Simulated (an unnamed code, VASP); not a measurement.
One calculation of Sc, two programs

```
Sc
1.0
     3.22691    0.00000    0.00000
    -1.61345    2.79458    0.00000
     0.00000    0.00000    5.00943
Sc
2
Direct
  0.33333 0.66667 0.25000
  0.66667 0.33333 0.75000
```

Alike in both runs: task single point; functional LDA; k mesh 11 × 11 × 6; no spin polarisation.

|  | VASP | unnamed code |
| --- | --- | --- |
| version | VASP 6.6.1 | unnamed code |
| potentials or method | VASP PAW LDA potentials, release 64 (Sc_sv), cutoff 500 eV | plane waves (420 eV) with PAW, scalar-relativistic |
| occupations | methfessel-paxton of order 1, width 1 eV | cold, width 1 eV |
| valence electrons in the cell | 22 | 22 |

```tsv
	VASP	unnamed code	unnamed code less VASP
pressure (GPa)	-0.1	0.8	+0.89
traceless stress, the component that is largest in VASP (GPa)	0.55	1.31	+0.754
```

LDA's correlation is that of Perdew and Zunger in VASP and of Perdew and Wang (1992) in the unnamed code.

Time and hardware:

- unnamed code: 0.85 s of wall time on 2 threads of an Arm Neoverse V2, started by `dft run input.yaml --threads 2 --pin off --max-ram 5120MiB --backend cpu --events-out ev --progress --plain --runs-dir out`.

Each time is that of a single run on a shared host, so it is rough. A run may also have computed things that aren't shown. The unnamed code was a development build.
